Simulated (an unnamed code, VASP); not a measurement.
# One calculation of TiSe2, two programs

Contents of INCAR:

```
SYSTEM = TiSe2
PREC     = Accurate       ! precision mode
ENCUT    = 500            ! plane-wave cutoff, eV
EDIFF    = 1E-7           ! SCF threshold, eV
ISMEAR   = 0              ! smearing method
SIGMA    = 0.1            ! smearing width, eV
LREAL    = .FALSE.        ! projectors in reciprocal space
LASPH    = .TRUE.         ! aspherical terms in the spheres
NELM     = 120            ! most SCF steps
ALGO     = Normal         ! electronic algorithm
ISIF     = 3              ! what is computed and relaxed
LWAVE    = .FALSE.        ! write WAVECAR
LCHARG   = .FALSE.        ! write CHGCAR
GGA      = CA             ! functional
IBRION   = 2              ! ionic algorithm
NSW      = 100            ! ionic steps
EDIFFG   = -0.005         ! ionic threshold
GGA_COMPAT= .FALSE.      
NELMIN   = 4
```

File KPOINTS:

```
regular mesh
0
G
  15 15 8
  0 0 0
```

The input POSCAR:

```
TiSe2
1.0
    3.5330000000      0.0000000000      0.0000000000
   -1.7665000000      3.0596677516      0.0000000000
    0.0000000000      0.0000000000      5.9950000000
Ti Se
1 2
Direct
    0.0000000000      0.0000000000      0.0000000000
    0.3333333333      0.6666666667      0.2500000000
    0.6666666667      0.3333333333      0.7500000000
```

Input for the unnamed code:

```yaml
crystal:
  lattice:
    - [3.533, 0.0, 0.0]
    - [-1.7665, 3.0596677516, 0.0]
    - [0.0, 0.0, 5.995]
  atoms:
    - { symbol: Ti, position: [0.0, 0.0, 0.0] }
    - { symbol: Se, position: [0.3333333333, 0.6666666667, 0.25] }
    - { symbol: Se, position: [0.6666666667, 0.3333333333, 0.75] }
basis:
  ecutwfc: 420
kpoints:
  mp_grid: { grid: [15, 15, 8] }
hamiltonian:
  xc: lda
scf:
  occupations: { method: gaussian, width: 0.1 }
output:
  forces: true
  stress: true
  eigenvalues: true
  write_density: true
  write_potential: true
  elf: true
  volumetric_format: npy
relax:
  adjacent_minimum: "off"
  f_tol: 0.005
  max_steps: 80
  cell: { stress_tol: 0.05 }
```

Alike in both runs: task relaxation of cell and atoms; functional LDA; k mesh 15 × 15 × 8; occupations gaussian, width 0.1 eV; no spin polarisation.

|  | VASP | unnamed code |
| --- | --- | --- |
| version | VASP 6.6.1 | unnamed code |
| potentials or method | VASP PAW LDA potentials, release 64 (Ti_sv, Se) | scalar-relativistic, plane waves, PAW |
| plane-wave cutoff (eV) | 500 | 420 |
| valence electrons in the cell | 24 | 44 |

```csv
,VASP,unnamed code,unnamed code less VASP
"gap on the k mesh at the Fermi level, each at its own relaxed structure (eV)",none,none,-
relaxed volume (Å³/atom),19.85,19.82,-0.027
relaxed length of the cell vector where the two differ most in proportion (Å),3.440,3.438,-0.0026
```

LDA's correlation is that of Perdew and Zunger in VASP and of Perdew and Wang (1992) in the unnamed code. A gap of «none» marks a metal or a gap that the smearing closes. VASP's potentials hold 24 valence electrons a cell and the unnamed code's 44, so a difference there can come from the potentials and not from the codes.

Cost of the runs:

|  | unnamed code | VASP |
| --- | --- | --- |
| wall time | 49 s | not given |
| run on | 2 threads | 1 core |
| processor | Intel Xeon Platinum 8488C (Sapphire Rapids) | virtual AMD Turin |
| launch command | `dft run input.yaml --threads 2 --pin off --max-ram 5120MiB --backend cpu --events-out ev --progress --plain --runs-dir out` | `mpirun -np 1 vasp_std > vasp.out` |

Each time is that of a single run on a host shared with other jobs, which can slow it. The unnamed code's time covers its whole relaxation, of 7 steps. The unnamed code was a development build.
